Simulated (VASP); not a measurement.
The system is Fe.

```
Fe
1.0
    -1.34982    1.34982    1.34982
     1.34982   -1.34982    1.34982
     1.34982    1.34982   -1.34982
Fe
1
Direct
  0.00000 0.00000 0.00000
```

Base run:

| Item | Value |
| --- | --- |
| Program | VASP 6.6.1 |
| Functional | LDA |
| Potentials or basis | VASP PAW LDA potentials, release 64 (Fe) |
| Cutoff | 600 eV |
| k mesh | 16 × 16 × 16 |
| Occupations | gaussian, width 1 eV |
| Spin | no spin polarisation |

Its results: band gap on the k mesh zero (bands 4 and 5 overlap by 2.30 eV); pressure 8.9 GPa.

**Question.** The run is repeated on the same cell with these changes: occupations from gaussian, width 1 eV to gaussian, width 0.6 eV. What comes out?

**Answer.** Band gap on the k mesh zero (bands 4 and 5 overlap by 2.29 eV); pressure 3.7 GPa.

Caveats: the cell stands under pressure; so wide a smearing shifts energies and pressures; the run has no spin polarisation.

Cost: of two timed runs behind this (LDA single point), the shorter took 8.1 s of wall time and the longer 11 s, on one MPI rank of Intel Xeon (Emerald Rapids) or Intel Xeon 8481C. Launch command: `mpirun -np 1 vasp_std > vasp.out`. The hosts were shared with other jobs, which can slow a run.
